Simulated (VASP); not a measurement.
Wanted: the native input for a VASP 6.6.1 run.

```
Task                   : single point
Functional             : PBE
Potentials or basis    : VASP PAW PBE potentials, release 64 (Y_sv, Os)
Cutoff                 : 520 eV
k mesh                 : 6 × 6 × 6
Occupations            : gaussian, width 0.2 eV
Spin                   : no spin polarisation
Dipole correction      : no
Further INCAR settings : ALGO = Fast; EDIFF = 1e-06; NBANDS = 39
```

The structure of Y2Os lies in POSCAR:

```
Y2Os
1.0
    0.0000000000     -3.3896953352     -3.3896953352
   -3.3896953352      0.0000000000     -3.3896953352
    3.3896953352      3.3896953352     -6.7793906704
Y Os
4 2
Direct
    0.6250000000      0.6250000000      0.1250000000
    0.1250000000      0.1250000000      0.6250000000
    0.8750000000      0.8750000000      0.3750000000
    0.3750000000      0.3750000000      0.8750000000
    0.5000000000      0.5000000000      0.5000000000
    0.0000000000      0.0000000000      0.0000000000
```

These files were run (other wordings do the same):

INCAR

```
SYSTEM = Y2Os
ALGO = Fast
EDIFF = 1E-6
ENCUT = 520
GGA = PE
ISIF = 2
ISMEAR = 0
LASPH = .TRUE.
LCHARG = .FALSE.
LREAL = .FALSE.
LWAVE = .FALSE.
NBANDS = 39
NELM = 100
PREC = Accurate
SIGMA = 0.2
```

KPOINTS

```
k-points
0
G
  6 6 6
  0 0 0
```

Potentials or basis: VASP PAW PBE potentials, release 64 (Y_sv, Os).

Run with:

```console
$ cat potpaw_PBE.64/Y_sv/POTCAR potpaw_PBE.64/Os/POTCAR > POTCAR
$ mpirun -np 1 vasp_std > vasp.out
```

Results of the run:

| Property | Result |
| --- | --- |
| Pressure | -0.1 GPa |
| Band gap on the k mesh | zero (bands 30 and 31 overlap by 0.35 eV) |

Caveat: spin-orbit coupling is left out, which moves the levels of the heavy elements.

Wall time 8.5 min on 1 thread of Intel(R) Xeon(R) Platinum 8488C (Sapphire Rapids), on a shared host, peak memory 0.38 GiB.
